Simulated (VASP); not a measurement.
Here is a VASP 6.6.1 calculation.

Contents of INCAR:

```
SYSTEM = Co
PREC = Accurate
ENCUT = 520
EDIFF = 1E-6
ISMEAR = 0
SIGMA = 0.1
LREAL = .FALSE.
LASPH = .TRUE.
NELM = 60
ALGO = Normal
ISIF = 2
LWAVE = .FALSE.
LCHARG = .TRUE.
GGA = PS
LELF = .TRUE.
LVHAR = .TRUE.
NBANDS = 20
```

Contents of KPOINTS:

```
Automatic mesh
0
G
  6 6 6
  0 0 0
```

File POSCAR:

```
Co
1.0
    3.8470883069      0.0000000000      0.0000000000
   -1.9235441535      3.3316762044      0.0000000000
    0.0000000000      0.0000000000      2.3668861341
Co
3
Direct
    0.3333635528      0.0000000000      0.3333333333
    0.0000000000      0.3333635528      0.6666666667
    0.6666364472      0.6666364472      0.0000000000
```

Potentials or basis: VASP PAW PBE potentials, release 64 (Co).

Launch:

```bash
$ cat potpaw_PBE.64/Co/POTCAR > POTCAR
$ mpirun -np 1 vasp_std > vasp.out
```

What does it give for the pressure?

-0.8 GPa.

What does it give for the band gap on the k mesh?

Zero (an odd number of electrons rules out a gap without spin polarisation).

Stress tensor (GPa, compression positive):
```
-0.76  0.00  0.00
 0.00 -0.76  0.00
 0.00  0.00 -0.88
```

Caveat: the k points lie up to 0.44 Å⁻¹ apart, too coarse for converged energies and pressures of a metal; the PAW data sets were made with another functional, which shifts forces and pressure a little; the run has no spin polarisation. Spin polarisation is off, so any magnetic state and its effect on volume and gap are missing.

Time and hardware: the PBEsol single point behind this (3 atoms in its input) took 31 s of wall time on one MPI rank of Intel Xeon 8259CL. The host was shared, so the time is rough.
